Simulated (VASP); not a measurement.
A run of VASP 6.6.1:

Contents of INCAR:

```
SYSTEM = C
  ALGO = Normal
  EDIFF = 1E-6
  ENCUT = 600
  GGA = PE
  GGA_COMPAT = .FALSE.
  ISIF = 2
  ISMEAR = 1
  LASPH = .TRUE.
  LCHARG = .TRUE.
  LELF = .TRUE.
  LREAL = .FALSE.
  LVHAR = .TRUE.
  LWAVE = .FALSE.
  NBANDS = 8
  NELM = 120
  PREC = Accurate
  SIGMA = 0.15
```

KPOINTS

```
k-points
0
G
  16 16 16
  0 0 0
```

POSCAR

```
C
1.0
   -1.1840705551      1.1840705551      1.1840705551
    1.1840705551     -1.1840705551      1.1840705551
    1.1840705551      1.1840705551     -1.1840705551
C
1
Direct
    0.0000000000      0.0000000000      0.0000000000
```

Potentials or basis: VASP PAW PBE potentials, release 64 (C).

The run is started by

```sh
$ cat potpaw_PBE.64/C/POTCAR > POTCAR
$ mpirun -np 1 vasp_std > vasp.out
```

Hardware: 1 thread of AMD EPYC 7R43 64-Core Processor (Zen 3) (shared host).

**Question.** How long does it take, and how much memory?

**Answer.** It took 5 s on 1 thread of AMD EPYC 7R43 64-Core Processor (Zen 3), with other jobs on the host, peak memory 0.08 GiB. Counts: scf iterations 9, k points 145.
